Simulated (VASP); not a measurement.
# Ga16CuN16 (a cell with a defect) in VASP: further runs

The runs below take Ga16CuN16 (a cell with a defect) through single point, with PBE.

All numbers are computed with VASP 6.6.1; they aren't measurements. Logs are shortened: lines on timing, memory, paths and dates and some standing lists are left out, and cuts for length are marked.

## (1) The cell of the first run

The cell holds a defect, 33 atoms: a = 6.437 Å, b = 6.437 Å, c = 10.487 Å, α = 90.00°, β = 90.00°, γ = 120.00°.

## (2) Single point, PBE

The input, INCAR:

```
PREC = Accurate ; ENCUT = 520
EDIFF = 1E-6 ; ISMEAR = -1
SIGMA = 0.01 ; LREAL = Auto
LASPH = T ; NELM = 120
ALGO = Normal ; ISIF = 2
LWAVE = F ; LCHARG = F
GGA = PE ; NBANDS = 172
NELECT = 298.0 ; GGA_COMPAT = F
ISYM = -1
```

The input, KPOINTS:

```
explicit points
1
Reciprocal
  0.25000000   0.25000000   0.25000000 1
```

The input, POSCAR:

```
Ga16CuN16
1.0
    6.4372426900      0.0000000000      0.0000000000
   -3.2186213500      5.5748157000      0.0000000000
    0.0000000000      0.0000000000     10.4870679900
Ga N Cu
16 16 1
Direct
    0.3372519449      0.1660386728      0.2506174273
    0.1648636185      0.3306416031      0.4989617694
    0.3392351798      0.1681329124      0.7460966218
    0.1842173887      0.3701090962      1.0094644194
    0.3356914936      0.6651197456      0.2610609565
    0.1650455481      0.8359623440      0.4989084656
    0.3348514287      0.6657778839      0.7364015383
    0.1832121475      0.8159207846      1.0102821885
    0.8352447399      0.1652223230      0.2505708938
    0.6666797850      0.3341733790      0.4970886052
    0.8328257953      0.1677956816      0.7455610098
    0.6669807759      0.3334198115      1.0046192139
    0.8347096988      0.6635794256      0.2507391010
    0.6702656685      0.8360864737      0.4990104961
    0.8327580302      0.6615691349      0.7458163719
    0.6315757737      0.8161688646      1.0091066455
    0.3335165975      0.1673179976      0.4370350230
    0.1719402899      0.3380793378      0.1917091605
    0.3474953452      0.1778860600      0.9377173877
    0.1667257457      0.3300130621      0.6871258970
    0.3337929270      0.6673018805      0.4442300750
    0.1714980235      0.8294844617      0.1924170800
    0.3327068068      0.6683822750      0.9271469403
    0.1668625163      0.8341355572      0.6871607018
    0.8338378209      0.1672788932      0.4372251619
    0.6693018988      0.3317469311      0.1898049104
    0.8270935357      0.1728084033      0.9373601858
    0.6681675336      0.3327193399      0.6850521048
    0.8336955620      0.6675142642      0.4371025347
    0.6626478345      0.8286090964      0.1916171424
    0.8242323639      0.6542797460      0.9378282862
    0.6707737840      0.8341393241      0.6871917877
    0.0021127994      0.0006889914     -0.0576087616
```

Potentials or basis: VASP PAW PBE potentials, release 64 (Ga_d, N, Cu).

The run is started by

```sh
> cat potpaw_PBE.64/Ga_d/POTCAR potpaw_PBE.64/N/POTCAR potpaw_PBE.64/Cu/POTCAR > POTCAR
> mpirun -np 1 vasp_std > vasp.out
```

OUTCAR:

```text
PREC = Accurate
   ENCUT = 520
   EDIFF = 1E-6
   ISMEAR = -1
   LREAL = Auto
   LASPH = T
   NELM = 120
   ISIF = 2
   GGA = PE
   NELECT = 298.0
   ISYM = -1

 ion  position               nearest neighbor table
   1  0.337  0.166  0.251-  17 1.96  26 1.96  22 1.97  18 1.98
   2  0.165  0.331  0.499-  25 1.96  17 1.96  21 1.96  20 1.97
   3  0.339  0.168  0.746-  28 1.94  24 1.96  20 1.96  19 2.01  33 2.79
   4  0.184  0.370  0.009-  23 1.87  18 1.92  19 2.12  27 2.13  33 2.18   8 2.87  16 2.88
   5  0.336  0.665  0.261-  21 1.92  30 1.96  18 1.96  22 1.97
   6  0.165  0.836  0.499-  29 1.96  17 1.96  21 1.97  24 1.97
   7  0.335  0.666  0.736-  20 1.94  32 1.94  24 1.94  23 2.00
   8  0.183  0.816  0.010-  23 1.87  22 1.92  31 2.14  19 2.16  33 2.16   4 2.87  16 2.89
   9  0.835  0.165  0.251-  25 1.96  26 1.96  30 1.98  18 1.98
  10  0.667  0.334  0.497-  17 1.96  29 1.96  25 1.97  28 1.97
  11  0.833  0.168  0.746-  28 1.94  32 1.96  20 1.96  27 2.01  33 2.79
  12  0.667  0.333  0.005-  19 1.91  31 1.92  27 1.92  26 1.94
  13  0.835  0.664  0.251-  29 1.95  26 1.96  22 1.97  30 1.98
  14  0.670  0.836  0.499-  25 1.96  29 1.96  21 1.96  32 1.97
  15  0.833  0.662  0.746-  28 1.94  24 1.96  32 1.96  31 2.01  33 2.80
  16  0.632  0.816  0.009-  23 1.87  30 1.92  31 2.12  27 2.13  33 2.18   4 2.88   8 2.89
  17  0.334  0.167  0.437-   1 1.96   6 1.96  10 1.96   2 1.96
  18  0.172  0.338  0.192-   4 1.92   5 1.96   9 1.98   1 1.98
  19  0.347  0.178  0.938-  12 1.91  33 1.93   3 2.01   4 2.12   8 2.16
  20  0.167  0.330  0.687-   7 1.94  11 1.96   3 1.96   2 1.97
  21  0.334  0.667  0.444-   5 1.92  14 1.96   2 1.96   6 1.97
  22  0.171  0.829  0.192-   8 1.92   5 1.97   1 1.97  13 1.97
  23  0.333  0.668  0.927-   8 1.87   4 1.87  16 1.87   7 2.00
  24  0.167  0.834  0.687-   7 1.94  15 1.96   3 1.96   6 1.97
  25  0.834  0.167  0.437-   2 1.96  14 1.96   9 1.96  10 1.97
  26  0.669  0.332  0.190-  12 1.94  13 1.96   1 1.96   9 1.96
  27  0.827  0.173  0.937-  12 1.92  33 1.94  11 2.01  16 2.13   4 2.13
  28  0.668  0.333  0.685-  15 1.94   3 1.94  11 1.94  10 1.97
  29  0.834  0.668  0.437-  13 1.95   6 1.96  14 1.96  10 1.96
  30  0.663  0.829  0.192-  16 1.92   5 1.96   9 1.98  13 1.98
  31  0.824  0.654  0.938-  12 1.92  33 1.93  15 2.01  16 2.12   8 2.14
  32  0.671  0.834  0.687-   7 1.94  11 1.96  15 1.96  14 1.97
  33  0.002  0.001  0.942-  19 1.93  31 1.93  27 1.94   8 2.16   4 2.18  16 2.18   3 2.79  11 2.79
                            15 2.80

IMPORTANT INFORMATION: All symmetrisations will be switched off!
NOSYMM: (Re-)initialisation of all symmetry stuff for point group C_1.

----------------------------------------------------------------------------------------

                                     Primitive cell

  volume of cell :     376.3436

  direct lattice vectors                    reciprocal lattice vectors
     6.437242690  0.000000000  0.000000000     0.155346015  0.089689064  0.000000000
    -3.218621350  5.574815700  0.000000000     0.000000000  0.179378127  0.000000000
[... 119 lines left out ...]
   EFERMI =   0.00;   METHOD = LEGACY
   ISMEAR =    -1;   SIGMA  =   0.01  broadening in eV -4-tet -1-fermi 0-gaus
   EFERMI_NEDOS =   21; number of points for ismear=-14 and -15
   IALGO  =     38    algorithm
   IMIX   =      4    mixing-type and parameters
     AMIX     =   0.40;   BMIX     =  1.00
     AMIX_MAG =   1.60;   BMIX_MAG =  1.00
  volume/ion in A,a.u.               =      11.40        76.96
  Fermi-wavevector in a.u.,A,eV,Ry     =   1.514556  2.862096 31.210143  2.293881
  Thomas-Fermi vector in A             =   2.624198
   LORBIT       =      0    0 simple, 1 ext, 2 COOP (PROOUT), +10 PAW based schemes
   GGA     = PE    functional components
   LHFCALC =     F    Hartree Fock is set to
   AEXX    =    0.0000 exact exchange contribution
   IVDW    =     0    specifies the selected vdW correction
   LEPSILON=     F    determine dielectric tensor
   LRPA    =     F    only Hartree local field effects (RPA)
 non-spin polarized calculation
  energy-cutoff  :      520.00
  volume of cell :      376.34
 maximum number of plane-waves:     10144
 NGX is ok and might be reduce to    48
   NGX = 23   NGY = 23   NGZ = 39

 number of electron     298.0000003 magnetization

 Free energy of the ion-electron system (eV)
  ---------------------------------------------------
  ext. energy  EPLUGINS =         0.00000000
  ---------------------------------------------------
  free energy    TOTEN  =      -204.05752165 eV

  energy without entropy =     -204.05752165  energy(sigma->0) =     -204.05752165

 E-fermi :   5.5603     XC(G=0): -11.6967

 val. band max:        5.2467842951   @ k =   0.2500   0.2500   0.2500
 cond. band min:       8.9666254123   @ k =   0.2500   0.2500   0.2500
 fundamental gap:      3.7198411171
 Fermi energy:         5.5603341230

 k-point     1 :       0.2500    0.2500    0.2500
  band No.  band energies     occupation
      1     -10.8204      2.00000
      2     -10.0980      2.00000
      3      -9.9295      2.00000
      4      -9.8746      2.00000
      5      -9.8198      2.00000
      6      -9.7390      2.00000
[... 153 lines left out ...]
    160      11.1760      0.00000
    161      11.2852      0.00000
 [bands above 161 left out]

------------------------ aborting loop because EDIFF is reached ----------------------------------------

  FORCE on cell =-STRESS in cart. coord.  units (eV):
  Direction    XX          YY          ZZ          XY          YZ          ZX
  --------------------------------------------------------------------------------------
  -------------------------------------------------------------------------------------
  Total        6.0483130      0.3923319      3.6628696     -4.8867570      0.0502507      0.2590239
  in kB       25.7489997      1.6702431     15.5936422    -20.8039999      0.2139283      1.1027217
  external PRESSURE =      14.3376283 kB  Pullay stress =       0.0000000 kB

 VOLUME and BASIS-vectors are now :
 -----------------------------------------------------------------------------
  energy-cutoff  :      520.00
  volume of cell :      376.34
      direct lattice vectors                 reciprocal lattice vectors
     6.437242690  0.000000000  0.000000000     0.155346015  0.089689064  0.000000000
    -3.218621350  5.574815700  0.000000000     0.000000000  0.179378127  0.000000000
     0.000000000  0.000000000 10.487067990     0.000000000  0.000000000  0.095355537

 POSITION                                       TOTAL-FORCE (eV/Angst)
 -----------------------------------------------------------------------------------
      1.63656      0.92563      2.62824        -0.012744      0.001763      0.036548
     -0.00294      1.84327      5.23265         0.000884      0.012707      0.020231
      1.64258      0.93731      7.82437         0.027168      0.022433     -0.073895
     -0.00539      2.06329      0.09925         0.007181     -0.054245      0.206478
      0.02016      3.70792      2.73776        -0.002460     -0.002611      0.028749
     -1.62821      4.66034      5.23209         0.007007     -0.007429      0.021167
[... 25 lines left out ...]
      1.63316      4.65017      7.20663        -0.016715     -0.007747      0.033011
      0.01138      0.00384      9.88292         0.028641     -0.042196     -1.698528
 -----------------------------------------------------------------------------------
    total drift:                                0.004334     -0.005372     -0.005170

  FREE ENERGIE OF THE ION-ELECTRON SYSTEM (eV)
  ---------------------------------------------------
  free  energy   TOTEN  =      -204.0575216496 eV

  energy  without entropy=     -204.0575216496  energy(sigma->0) =     -204.05752165
```

OSZICAR:

```text
N       E                     dE             d eps       ncg     rms          rms(c)
DAV:   1     0.521645019680E+04    0.52165E+04   -0.11137E+05   344   0.323E+03
DAV:   2     0.118843084293E+04   -0.40280E+04   -0.38616E+04   344   0.919E+02
DAV:   3    -0.145309719689E+02   -0.12030E+04   -0.11383E+04   400   0.323E+02
[... 14 lines left out ...]
DAV:  18    -0.204057504904E+03    0.53064E-04   -0.21706E-04   464   0.362E-01    0.271E-02
DAV:  19    -0.204057520038E+03   -0.15135E-04   -0.20231E-04   560   0.839E-02    0.123E-02
DAV:  20    -0.204057521911E+03   -0.18730E-05   -0.69133E-05   416   0.123E-01    0.101E-02
DAV:  21    -0.204057521994E+03   -0.82109E-07   -0.14553E-05   408   0.500E-02    0.482E-03
DAV:  22    -0.204057521650E+03    0.34400E-06   -0.45042E-06   328   0.267E-02
   1 F= -.20405752E+03 E0= -.20405752E+03  d E =-.156604E-13
```

stdout:

```text
POSCAR found type information on POSCAR GaN Cu
 POSCAR found :  3 types and      33 ions
 scaLAPACK will be used
 LDA part: xc-table for (Slater+PW92), standard interpolation
 POSCAR, INCAR and KPOINTS ok, starting setup
 FFT: planning ... GRIDC
 FFT: planning ... GRID_SOFT
 FFT: planning ... GRID
 WAVECAR not read
 entering main loop
 the old and the new charge density differ
 old charge density:   299.00000 new  298.00000
    0.319E+01
```

Run time: 3.8 min. Hardware: 1 thread of Intel Xeon Platinum 8488C (Sapphire Rapids), shared host; peak memory 0.44 GiB.

What came out:

- Free energy: -204.0575 eV
- Largest force: 1.699 eV/Å

Forces in eV/Å, atoms in the order of the input:
```
Ga  -0.013  0.002  0.037
Ga   0.001  0.013  0.020
Ga   0.027  0.022 -0.074
Ga   0.007 -0.054  0.206
Ga  -0.002 -0.003  0.029
Ga   0.007 -0.007  0.021
Ga  -0.003  0.002  0.161
Ga  -0.001  0.029  0.200
Ga   0.006  0.001  0.039
Ga   0.002  0.000 -0.039
Ga  -0.026  0.011 -0.054
Ga   0.021  0.007  0.049
Ga  -0.004  0.008  0.036
Ga  -0.009 -0.008  0.019
Ga  -0.008 -0.030 -0.047
Ga   0.027  0.035  0.221
N   -0.004 -0.002  0.036
N   -0.013  0.000  0.100
N    0.077  0.072  0.064
N    0.000  0.017  0.040
N    0.000  0.001  0.022
N   -0.013  0.009  0.082
N    0.004  0.000  0.197
N    0.009 -0.007  0.044
N    0.003 -0.002  0.035
N   -0.002 -0.002  0.041
N   -0.073  0.051  0.038
N   -0.001 -0.001 -0.008
N   -0.003  0.007  0.036
N    0.008  0.014  0.087
N   -0.034 -0.136  0.027
N   -0.017 -0.008  0.033
Cu   0.029 -0.042 -1.699
```

Caveat: the cell carries a net charge on a neutralising background, which shifts energy and pressure; the cell is charged against a uniform background, so pressure and absolute levels hang on convention.

## (3) Single point, PBE

The input, INCAR:

```
PREC = Accurate
ENCUT = 520
EDIFF = 1E-6
ISMEAR = -1
SIGMA = 0.01
LREAL = Auto
LASPH = True
NELM = 120
ALGO = Normal
ISIF = 2
LWAVE = False
LCHARG = False
GGA = PE
NBANDS = 172
NELECT = 298.0
GGA_COMPAT = False
ISYM = -1
```

KPOINTS is that of step 2.

The input, POSCAR:

```
Ga16CuN16
1.0
    6.4372426900      0.0000000000      0.0000000000
   -3.2186213500      5.5748157000      0.0000000000
    0.0000000000      0.0000000000     10.4870679900
Ga N Cu
16 16 1
Direct
    0.3359615174      0.1658501464      0.2518795532
    0.1667851018      0.3341527506      0.4986996370
    0.3448772075      0.1698712659      0.7414502326
    0.1740601724      0.3499034058      1.0096874560
    0.3355671899      0.6654347336      0.2561634961
    0.1667747994      0.8339253260      0.4984037488
    0.3351954533      0.6656133942      0.7491391309
    0.1743877524      0.8262874053      1.0098494651
    0.8353521613      0.1654797306      0.2520497629
    0.6666473909      0.3340967846      0.4934023509
    0.8302665781      0.1703656320      0.7414084668
    0.6668532793      0.3338738176      1.0043430642
    0.8351525091      0.6649267347      0.2518687781
    0.6666069799      0.8339138458      0.4987113657
    0.8310433089      0.6559974709      0.7416468557
    0.6513486649      0.8268501145      1.0095682616
    0.3325379833      0.1666557336      0.4390926048
    0.1694200187      0.3341622576      0.1931397796
    0.3417608646      0.1724867784      0.9404286317
    0.1698393764      0.3347791390      0.6878803501
    0.3337394808      0.6671533554      0.4411996761
    0.1694463799      0.8317758379      0.1932591647
    0.3334358589      0.6676751664      0.9383594165
    0.1696257600      0.8313647032      0.6871868292
    0.8341614137      0.1667003987      0.4393673241
    0.6687669987      0.3322100854      0.1910157350
    0.8302832350      0.1708960531      0.9407780144
    0.6684525292      0.3325293785      0.6825796311
    0.8341586126      0.6682732130      0.4390726755
    0.6669878408      0.8315245291      0.1930839012
    0.8283829178      0.6590955105      0.9403448141
    0.6661553164      0.8309397564      0.6879090521
    0.0021748770     -0.0001537271     -0.1216986484
```

Potentials or basis: VASP PAW PBE potentials, release 64 (Ga_d, N, Cu).

The run is started by

```sh
> cat potpaw_PBE.64/Ga_d/POTCAR potpaw_PBE.64/N/POTCAR potpaw_PBE.64/Cu/POTCAR > POTCAR
> mpirun -np 1 vasp_std > vasp.out
```

Run time: 3.6 min. Hardware: 1 thread of Intel Xeon Platinum 8488C (Sapphire Rapids), shared host; peak memory 0.45 GiB.

Results (log left out):

```
Free energy   : -204.7942 eV
Largest force : 0.036 eV/Å
```

Forces on the atoms (eV/Å):
```
Ga   0.003  0.001  0.005
Ga   0.001 -0.001 -0.002
Ga   0.016  0.011 -0.017
Ga   0.000  0.020  0.012
Ga   0.000  0.001  0.009
Ga   0.000 -0.001  0.001
Ga   0.000 -0.001  0.000
Ga   0.021 -0.012  0.014
Ga  -0.002  0.001  0.006
Ga   0.002 -0.002  0.004
Ga  -0.019  0.011 -0.017
Ga   0.001 -0.002  0.005
Ga   0.000 -0.003  0.006
Ga   0.001  0.000 -0.002
Ga  -0.003 -0.019 -0.018
Ga  -0.018 -0.010  0.012
N   -0.001  0.000  0.001
N    0.001 -0.002 -0.007
N    0.028  0.021  0.007
N    0.001  0.001  0.003
N    0.000  0.001 -0.007
N    0.000  0.001 -0.006
N   -0.002  0.001  0.002
N    0.000  0.000  0.004
N    0.000  0.000 -0.003
N    0.001  0.000 -0.005
N   -0.029  0.016  0.007
N    0.001  0.000  0.005
N   -0.001  0.002  0.001
N    0.001  0.000 -0.007
N   -0.003 -0.034  0.007
N    0.000  0.000  0.003
Cu   0.001 -0.003 -0.022
```

Levels at points of the mesh, in eV from the Fermi level:
| k point | band 147 | band 148 | band 149 | band 150 | band 151 | band 152 |
| --- | --- | --- | --- | --- | --- | --- |
| (0.25, 0.25, 0.25) | -0.75 | -0.50 | -0.25 | 3.41 | 4.02 | 4.39 |

Caveat: the cell carries a net charge on a neutralising background, which shifts energy and pressure; the cell is charged against a uniform background, so pressure and absolute levels hang on convention.

## (4) Single point, PBE

The input, INCAR:

```
SYSTEM = Ga16CuN16
PREC = Accurate ; ENCUT = 520
EDIFF = 1E-7 ; ISMEAR = -1
SIGMA = 0.01 ; LREAL = Auto
LASPH = .TRUE. ; NELM = 100
ALGO = Normal ; ISIF = 2
LWAVE = .FALSE. ; LCHARG = .FALSE.
GGA = PE ; NELECT = 298.0
NBANDS = 172
```

The input, KPOINTS:

```
Automatic mesh
0
Gamma
  2 2 2
  0.5 0.5 0.5
```

The input, POSCAR:

```
Ga16CuN16
1.0
    6.4372426900      0.0000000000      0.0000000000
   -3.2186213500      5.5748157000      0.0000000000
    0.0000000000      0.0000000000     10.4870679900
Ga N Cu
16 16 1
Direct
    0.3386157400      0.1663727400      0.2506459300
    0.1641952700      0.3296220600      0.4994219600
    0.3365289500      0.1666506400      0.7485908800
    0.1878751900      0.3779672700      1.0022703800
    0.3354484900      0.6650888600      0.2613623200
    0.1645219000      0.8366768300      0.4993013300
    0.3348728300      0.6657974900      0.7309917600
    0.1855098200      0.8127717100      1.0035745800
    0.8345069900      0.1660202500      0.2505450200
    0.6664808000      0.3343076700      0.4991959500
    0.8340847600      0.1667432600      0.7482227100
    0.6662459100      0.3334807700      1.0031241300
    0.8342775600      0.6620983400      0.2508232300
    0.6713444200      0.8367702300      0.4994805000
    0.8342797600      0.6641688400      0.7483007000
    0.6233460400      0.8117256100      1.0022812700
    0.3337362700      0.1676625200      0.4370782800
    0.1729473200      0.3389163200      0.1891288800
    0.3404200600      0.1731162700      0.9383384000
    0.1659598500      0.3286513600      0.6872479200
    0.3337391900      0.6674468900      0.4448856900
    0.1720031700      0.8285777200      0.1905115000
    0.3326954400      0.6693190600      0.9204050200
    0.1663156700      0.8348045500      0.6872145100
    0.8335428500      0.1676119700      0.4372568900
    0.6691537800      0.3317174300      0.1893329000
    0.8307757900      0.1717102800      0.9378673200
    0.6679813200      0.3327645500      0.6873988200
    0.8334480600      0.6672593600      0.4372203800
    0.6616713600      0.8276317800      0.1892664100
    0.8296474200      0.6609569600      0.9384909700
    0.6723051100      0.8350191000      0.6874101700
   -0.0010649300      0.0021687700      0.0103854700
```

The run is started by

```sh
> cat potpaw_PBE.64/Ga_d/POTCAR potpaw_PBE.64/N/POTCAR potpaw_PBE.64/Cu/POTCAR > POTCAR
> mpirun -np 1 vasp_std > vasp.out
```

Wall time 48 min (1 thread of Intel Xeon Platinum 8259CL at 2.50GHz (Skylake/Cascade Lake), shared host); peak memory 0.75 GiB.

It converged, with:

```yaml
Free_energy: -199.4074 eV
Largest_force: 0.161 eV/Å
```

Forces on the atoms (eV/Å):
```
Ga  -0.060  0.065  0.033
Ga   0.064 -0.010  0.037
Ga  -0.057  0.024  0.054
Ga   0.066  0.030  0.061
Ga   0.004  0.001 -0.028
Ga   0.047 -0.031  0.050
Ga  -0.047  0.040  0.106
Ga   0.159 -0.027  0.011
Ga  -0.039  0.032  0.021
Ga   0.048 -0.020  0.029
Ga  -0.034  0.035  0.069
Ga   0.040  0.019  0.093
Ga  -0.081  0.021  0.035
Ga   0.050 -0.042  0.036
Ga  -0.042  0.051  0.074
Ga  -0.010 -0.024  0.100
N   -0.003 -0.017 -0.040
N   -0.068 -0.006  0.044
N   -0.009 -0.095 -0.049
N    0.014  0.025 -0.047
N   -0.002 -0.008  0.000
N    0.003 -0.008 -0.058
N   -0.028 -0.010 -0.121
N   -0.009 -0.001 -0.051
N    0.011 -0.021 -0.077
N   -0.009 -0.004 -0.039
N   -0.061  0.002 -0.061
N   -0.004  0.001 -0.028
N    0.005  0.009 -0.038
N   -0.020  0.054  0.026
N    0.018 -0.048 -0.081
N   -0.015 -0.041 -0.055
Cu   0.068  0.007 -0.103
```

Levels at points of the mesh, in eV from the Fermi level:
```tsv
k point	band 147	band 148	band 149	band 150	band 151	band 152
(0.25, 0.25, 0.25)	-0.98	-0.79	-0.58	3.12	3.75	3.93
```

Caveat: the k points lie up to 0.56 Å⁻¹ apart; the cell carries a net charge on a neutralising background, which shifts energy and pressure; the cell is charged against a uniform background, so pressure and absolute levels hang on convention.
